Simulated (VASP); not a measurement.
Set up this calculation in VASP 6.6.1, as the native input.

```yaml
Task: single point
Functional: PBE
Dispersion: D3(BJ)
Potentials_or_basis: VASP PAW PBE potentials, release 64 (Ge_d, Li_sv)
Cutoff: 520 eV
k_mesh: 2 × 2 × 2
Occupations: fermi-dirac, width 0.05 eV
Spin: no spin polarisation
Dipole_correction: no
Further_INCAR_settings: LREAL = Auto; ALGO = Normal; EDIFF = 1e-06; NBANDS = 128
```

The structure of LiGe16 (a cell with a defect) lies in POSCAR:

```
LiGe16
1.0
    0.0000000000      5.6600000000      5.6600000000
    5.6600000000      0.0000000000      5.6600000000
    5.6600000000      5.6600000000      0.0000000000
Ge Li
16 1
Direct
    0.3459010601     -0.1186749117     -0.0371908127
    0.4442667845      0.2369346290     -0.1730300353
   -0.0699911661      0.0791607774      0.0221113074
    0.3561660777      0.1047349823      0.5714487633
   -0.3996378092      0.7251325088      0.1336307420
    0.1363427562      0.5150176678      0.2291166078
    0.0508215548      0.3857685512      0.7208568905
   -0.3039045936      0.8184982332      0.3686925795
   -0.1732155477     -0.0076501767      0.4641519435
    0.2388074205      0.0424469965      0.2805388693
    0.7206537102      0.3641342756      0.4231448763
    1.2992049470     -0.3200530035      0.7984982332
    0.4760865724      0.2588957597      0.1366166078
    0.8824469965      0.9528003534     -0.1772173145
    0.3268639576      0.5156802120      0.4504151943
    0.6892049470      0.4249293286      0.7659363958
   -0.0175000000      0.5664752650      1.0009098940
```

One way to write it, as run:

INCAR

```
SYSTEM = LiGe16
PREC     = Accurate       ! precision mode
ENCUT    = 520            ! plane-wave cutoff, eV
EDIFF    = 1E-6           ! SCF threshold, eV
ISMEAR   = -1             ! smearing method
SIGMA    = 0.05           ! smearing width, eV
LREAL    = Auto         
LASPH    = .True.         ! aspherical terms in the spheres
NELM     = 60             ! most SCF steps
ALGO     = Normal         ! electronic algorithm
ISIF     = 2              ! what is computed and relaxed
LWAVE    = .False.        ! write WAVECAR
LCHARG   = .False.        ! write CHGCAR
GGA      = PE             ! functional
IVDW     = 12             ! dispersion correction
NBANDS   = 128            ! bands
```

KPOINTS

```
regular mesh
0
Gamma
  2 2 2
  0 0 0
```

Potentials or basis: VASP PAW PBE potentials, release 64 (Ge_d, Li_sv).

The run is started by

```bash
$ cat potpaw_PBE.64/Ge_d/POTCAR potpaw_PBE.64/Li_sv/POTCAR > POTCAR
$ mpirun -np 1 vasp_std > vasp.out
```

Results of the run:

The largest force is 1.037 eV/Å and the band gap on the k mesh is zero (an odd number of electrons rules out a gap without spin polarisation). The dispersion energy per atom is -0.306 eV.

Caveat: the k points lie up to 0.48 Å⁻¹ apart, too coarse for converged energies and pressures of a metal; the atoms stand as in a frame of molecular dynamics; an odd number of electrons without spin polarisation forces a metal; a magnetic or distorted state may lie lower.

Run time: 9.6 min on 1 thread of Intel(R) Xeon(R) Platinum 8488C (Sapphire Rapids), on a shared host, peak memory 0.6 GiB.
